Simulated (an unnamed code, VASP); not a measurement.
**Sr2AlO: VASP beside the unnamed code**

```
Sr Al O
1.0
     3.70849    0.00000    0.00000
     0.00000    3.70849    0.00000
     0.00000    0.00000    6.30683
Sr Al O
2 1 1
Direct
  0.50000 0.50000 0.23269
  0.50000 0.50000 0.76731
  0.00000 0.00000 0.50000
  0.50000 0.50000 0.50000
```

Alike in both runs: task relaxation of cell and atoms; functional PBE; k mesh 5 × 5 × 3; occupations gaussian, width 0.2 eV; no spin polarisation.

|  | VASP | unnamed code |
| --- | --- | --- |
| version | VASP 6.6.1 | unnamed code |
| potentials or method | VASP PAW PBE potentials, release 64 (Sr_sv, Al, O), cutoff 600 eV | scalar-relativistic, plane waves, PAW |
| valence electrons in the cell | 29 | 29 |

|  | VASP | unnamed code | unnamed code less VASP |
| --- | --- | --- | --- |
| gap on the k mesh at the Fermi level, each at its own relaxed structure (eV) | none | none | - |
| relaxed volume (Å³/atom) | 28.29 | 29.46 | +1.170 |
| relaxed cell length with the largest relative difference (Å) | 8.609 | 8.865 | +0.2560 |

A gap of «none» marks a metal or a gap that the smearing closes.

Noted on VASP's run: the volume moved by over 15 %.

Time and hardware:

|  | VASP | unnamed code |
| --- | --- | --- |
| wall time | not given | 7.6 s |
| run on | 1 core | 1 thread |
| processor | Intel Xeon 8259CL | AMD EPYC 9R45 (Zen 5) |
| launch command | `mpirun -np 1 vasp_std > vasp.out` | `dft run input.yaml --threads 1 --pin off --max-ram 2560MiB --backend cpu --events-out ev --progress --plain --runs-dir out` |

Each run was timed once on a shared host, so it is rough. The unnamed code's time covers its whole relaxation, of 13 steps. The unnamed code was a development build. These times show the scale of the cost.
